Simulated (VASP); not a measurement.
A run of VASP 6.6.1 is set up as follows.

File INCAR:

```
ALGO     = Normal         # electronic algorithm
EDIFF    = 1E-7           # SCF threshold, eV
ENCUT    = 520            # plane-wave cutoff, eV
GGA      = PS             # functional
ISIF     = 2              # what is computed and relaxed
ISMEAR   = 0              # smearing method
ISPIN    = 2              # spin polarisation
LASPH    = T              # aspherical terms in the spheres
LCHARG   = F              # write CHGCAR
LMAXMIX  = 4              # l up to which the mixer works
LORBIT   = 11             # projections on sites
LREAL    = F              # projectors in reciprocal space
LWAVE    = F              # write WAVECAR
MAGMOM   = 0.12 0.12 0.12 0.12 2.35 2.35 0 0 0 0 0 0 0 0 # initial moments
NBANDS   = 68             # bands
NELM     = 150            # most SCF steps
PREC     = Accurate       # precision mode
SIGMA    = 0.01           # smearing width, eV
```

KPOINTS

```
k-points
0
Gamma
  8 8 8
```

Contents of POSCAR:

```
Co3O4
1.0
    0.0000000000      3.9920167869      3.9920167869
    3.9920167869      0.0000000000      3.9920167869
    3.9920167869      3.9920167869      0.0000000000
Co O
6 8
Direct
    0.6250000000      0.6250000000      0.6250000000
    0.1250000000      0.6250000000      0.6250000000
    0.6250000000      0.6250000000      0.1250000000
    0.6250000000      0.1250000000      0.6250000000
    0.0000000000      0.0000000000      0.0000000000
    0.2500000000      0.2500000000      0.2500000000
    0.3874508323      0.3874508323      0.3874508323
    0.4123524968      0.8625491677      0.8625491677
    0.3874508323      0.3874508323      0.8376475032
    0.8625491677      0.4123524968      0.8625491677
    0.8376475032      0.3874508323      0.3874508323
    0.8625491677      0.8625491677      0.8625491677
    0.3874508323      0.8376475032      0.3874508323
    0.8625491677      0.8625491677      0.4123524968
```

Potentials or basis: VASP PAW PBE potentials, release 64 (Co, O).

Command:

```sh
$ cat potpaw_PBE.64/Co/POTCAR potpaw_PBE.64/O/POTCAR > POTCAR
$ mpirun -np 1 vasp_std > vasp.out
```

(1) Estimate the site moments.

(2) Estimate the largest force.

## Answers

(1) Co +0.14, +2.28 (each value once); O +0.08 μB.

(2) 0.028 eV/Å.

Caveat: the PAW data sets were made with another functional, which shifts forces and pressure a little.

Timing: the PBEsol single point behind this (14 atoms in its input) took 8.8 min on one MPI rank of Intel Xeon 6975P-C (Granite Rapids). The host was shared with other jobs, which can slow a run.
